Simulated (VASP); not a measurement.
Re, 1 atom in the cell. The structure is cubic, space group Pm-3m (No. 221). Conventional cell: a = 2.631 Å, b = 2.631 Å, c = 2.631 Å, α = 90.00°, β = 90.00°, γ = 90.00°. Within 3.5 Å of Re (site symmetry m-3m) lie 6 Re at 2.63 Å.  This cell differs from its parent crystal: volume scaled by 1.06.

```yaml
Program: VASP 6.6.1
Task: single point
Functional: PBE
Potentials_or_basis: VASP PAW PBE potentials, release 64 (Re)
Cutoff: 520 eV
k_mesh: 12 × 12 × 12
Occupations: fermi-dirac, width 0.08 eV
Spin: no spin polarisation
Dipole_correction: no
Further_INCAR_settings: ALGO = Normal; EDIFF = 1e-07; NBANDS = 10
```

Potentials or basis: VASP PAW PBE potentials, release 64 (Re).

Launch:

```console
$ cat potpaw_PBE.64/Re/POTCAR > POTCAR
$ mpirun -np 1 vasp_std > vasp.out
```

Hardware: 1 thread of Intel(R) Xeon(R) Platinum 8488C (Sapphire Rapids), on a shared host.

**Question.** Estimate the wall time of this run.

**Answer.** Run time: 8.7 s on 1 thread of Intel(R) Xeon(R) Platinum 8488C (Sapphire Rapids) (shared host), peak memory 0.13 GiB. Counts: scf iterations 13, k points 84.
